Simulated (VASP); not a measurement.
Runs of VASP 6.6.1 on As. The structure is that of space group Im-3m (No. 229), or close to it. The cells are those of the table. 

```csv
task,cell,k mesh for the DOS,occupations for the DOS,gap on the mesh (eV),pressure (GPa)
electric field gradients,"a = 2.917 Å, angles 110.1, 110.1, 108.3°, 1 atom",-,-,none,0.0
single point,"a = 2.897 Å, angles 109.5°, 1 atom",-,-,none,1.7
electric field gradients,"a = 2.877 Å, angles 109.5°, 1 atom",-,-,none,3.5
single point,"a = 2.917 Å, angles 110.1, 110.1, 108.3°, 1 atom",-,-,none,0.0
single point,"a = 2.936 Å, angles 109.5°, 1 atom",-,-,none,(a)
electric field gradients,"a = 2.897 Å, angles 109.5°, 1 atom",-,-,none,1.7
electric field gradients,"a = 2.917 Å, angles 109.5°, 1 atom",-,-,none,0.1
```

Alike in all rows: level PBE; potentials or basis VASP PAW PBE potentials, release 64 (As); no spin polarisation; k mesh 16 × 16 × 16; cutoff (eV) 520; smearing fermi-dirac 0.05 eV.

Fill in the values left out.

(a) -1.5.

A k mesh can miss the band edges, and the runs leave out spin-orbit coupling on As.

A gap of «none» marks levels without a gap at the run's occupations.

Timing: 7 timed runs behind this needed 15 to 29 s of wall time each (median 23 s), on one MPI rank of Intel Xeon 8259CL or Intel Xeon Platinum 8259CL (Skylake/Cascade Lake). Launch command: `mpirun -np 1 vasp_std > vasp.out`. The hosts were shared, so the times are rough.
